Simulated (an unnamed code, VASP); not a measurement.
**HPb: VASP beside the unnamed code**

File INCAR:

```
SYSTEM = HPb
ALGO     = Normal         ! electronic algorithm
DIPOL    = 0.5 0.5 0.500
EDIFF    = 1E-7           ! SCF threshold, eV
EDIFFG   = -0.01          ! ionic threshold
ENCUT    = 500            ! plane-wave cutoff, eV
GGA      = PS             ! functional
GGA_COMPAT= .FALSE.      
IBRION   = 2              ! ionic algorithm
IDIPOL   = 3            
ISIF     = 3              ! what is computed and relaxed
ISMEAR   = -1             ! smearing method
LASPH    = .TRUE.         ! aspherical terms in the spheres
LATTICE_CONSTRAINTS= .TRUE. .TRUE. .FALSE.
LCHARG   = .FALSE.        ! write CHGCAR
LDIPOL   = .TRUE.       
LREAL    = .FALSE.        ! projectors in reciprocal space
LWAVE    = .FALSE.        ! write WAVECAR
NELM     = 120            ! most SCF steps
NELMDL   = -8           
NELMIN   = 4            
NSW      = 80             ! ionic steps
PREC     = Accurate       ! precision mode
SIGMA    = 0.05           ! smearing width, eV
```

The input KPOINTS:

```
k-points
0
G
  12 12 1
  0 0 0
```

The input POSCAR:

```
HPb
1.0
    4.7888000000      0.0000000000      0.0000000000
   -2.3944000000      4.1472224536      0.0000000000
    0.0000000000      0.0000000000     22.0000000000
Pb H
2 2
Direct
    0.3333333333      0.6666666667      0.4800909091
    0.6666666667      0.3333333333      0.5199090909
    0.3333333333      0.6666666667      0.3996363636
    0.6666666667      0.3333333333      0.6003636364
```

Input for the unnamed code:

```yaml
crystal:
  lattice:
    - [4.7888, 0.0, 0.0]
    - [-2.3944, 4.1472224536, 0.0]
    - [0.0, 0.0, 22.0]
  atoms:
    - { symbol: Pb, position: [0.3333333333, 0.6666666667, 0.4800909091] }
    - { symbol: Pb, position: [0.6666666667, 0.3333333333, 0.5199090909] }
    - { symbol: H, position: [0.3333333333, 0.6666666667, 0.3996363636] }
    - { symbol: H, position: [0.6666666667, 0.3333333333, 0.6003636364] }
  periodic: [true, true, false]
kpoints:
  mp_grid: { grid: [12, 12, 1] }
scf:
  occupations: { method: fermi_dirac, width: 0.05 }
hamiltonian:
  xc: pbesol
  pseudopotentials: { kind: paw }
output:
  forces: true
  stress: true
relax:
  f_tol: 0.01
  max_steps: 60
  cell: {}
```

Alike in both runs: task relaxation of cell and atoms; functional PBEsol; k mesh 12 × 12 × 1; occupations fermi-dirac, width 0.05 eV; no spin polarisation.

|  | VASP | unnamed code |
| --- | --- | --- |
| version | VASP 6.6.1 | unnamed code |
| potentials or method | VASP PAW PBE potentials, release 64 (Pb_d, H) | PAW with the unnamed code's default frozen-core files, scalar-relativistic |
| plane-wave cutoff (eV) | 500 | 420 |
| valence electrons in the cell | 30 | 30 |

|  | VASP | unnamed code | unnamed code less VASP |
| --- | --- | --- | --- |
| relaxed volume (Å³/atom) | 114.71 | 170.45 | +55.743 |
| relaxed length of the cell vector where the two differ most (Å) | 22.000 | 32.632 | +10.6320 |

VASP's potentials were made for PBE, not for PBEsol. One of these differences is far larger than is usual between the two programs; its cause wasn't traced. The unnamed code's warnings: slab cell height set.

Neither program's run includes spin-orbit coupling.

Time and hardware:

|  | VASP | unnamed code |
| --- | --- | --- |
| wall time | not given | 33 s |
| run on | 1 core | 2 threads |
| processor | Intel Xeon 6975P-C (Granite Rapids) | Arm Neoverse V2 |
| launch command | `mpirun -np 1 vasp_std > vasp.out` | `dft run input.yaml --threads 2 --pin off --max-ram 5120MiB --backend cpu --events-out ev --progress --plain --runs-dir out` |

Each time is that of a single run on a shared host, so it is rough. The unnamed code's time covers its whole relaxation, of 6 steps. The unnamed code was a development build. These times show the scale of the cost.
